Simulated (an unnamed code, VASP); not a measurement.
Two plane-wave programs on ZrC

File INCAR:

```
SYSTEM = ZrC
ALGO = Fast
EDIFF = 1E-6
EDIFFG = -0.01
ENCUT = 600
GGA = PE
IBRION = 2
ISIF = 3
ISMEAR = 0
LASPH = .TRUE.
LCHARG = .FALSE.
LREAL = .FALSE.
LWAVE = .FALSE.
NELM = 80
NSW = 80
PREC = Accurate
SIGMA = 0.1
```

The input KPOINTS:

```
k-points
0
G
  14 14 12
  0 0 0
```

POSCAR

```
ZrC
1.0
    1.6170891378     -5.0457787744      0.0000000000
    1.6170891378      5.0457787744      0.0000000000
    0.0000000000      0.0000000000      3.3619960752
Zr C
2 2
Direct
    0.3622535464      0.6377464536      0.7500000000
    0.6377464536      0.3622535464      0.2500000000
    0.1383442143      0.8616557857      0.7500000000
    0.8616557857      0.1383442143      0.2500000000
```

Input for the unnamed code:

```yaml
crystal:
  lattice:
    - [1.6170891378, -5.0457787744, 0.0]
    - [1.6170891378, 5.0457787744, 0.0]
    - [0.0, 0.0, 3.3619960752]
  atoms:
    - { symbol: Zr, position: [0.3622535464, 0.6377464536, 0.75] }
    - { symbol: Zr, position: [0.6377464536, 0.3622535464, 0.25] }
    - { symbol: C, position: [0.1383442143, 0.8616557857, 0.75] }
    - { symbol: C, position: [0.8616557857, 0.1383442143, 0.25] }
basis:
  ecutwfc: 420
kpoints:
  mp_grid: { grid: [14, 14, 12] }
hamiltonian:
  xc: pbe
scf:
  occupations: { method: gaussian, width: 0.1 }
output:
  forces: true
  stress: true
  eigenvalues: true
relax:
  adjacent_minimum: "off"
  f_tol: 0.01
  max_steps: 60
  cell: { stress_tol: 0.1 }
```

Alike in both runs: task relaxation of cell and atoms; functional PBE; k mesh 14 × 14 × 12; occupations gaussian, width 0.1 eV; no spin polarisation.

|  | VASP | unnamed code |
| --- | --- | --- |
| version | VASP 6.6.1 | unnamed code |
| potentials or method | VASP PAW PBE potentials, release 64 (Zr_sv, C), cutoff 600 eV | scalar-relativistic, plane waves, PAW |
| valence electrons in the cell | 32 | 32 |

The unnamed code gave:

- gap on the k mesh at the Fermi level, each at its own relaxed structure (eV): none
- relaxed volume (Å³/atom): 13.69
- relaxed length of the cell vector where the two differ most (Å): 5.293

Problem. Estimate VASP's values.

Solution. gap on the k mesh at the Fermi level, each at its own relaxed structure (eV): none; relaxed volume (Å³/atom): 13.68; relaxed length of the cell vector where the two differ most (Å): 5.285.

A gap of «none» marks a metal or a gap that the smearing closes.

How long it took:

|  | unnamed code | VASP |
| --- | --- | --- |
| wall time | 94 s | not given |
| run on | 1 thread | 1 core |
| processor | Intel Xeon 6975P-C (Granite Rapids) | virtual AMD Turin |
| launch command | `dft run input.yaml --threads 1 --pin off --max-ram 2560MiB --backend cpu --events-out ev --progress --plain --runs-dir out` | `mpirun -np 1 vasp_std > vasp.out` |

Each run was timed once on a shared host, so it is rough. The unnamed code's time covers its whole relaxation, of 7 steps. The unnamed code was a development build.
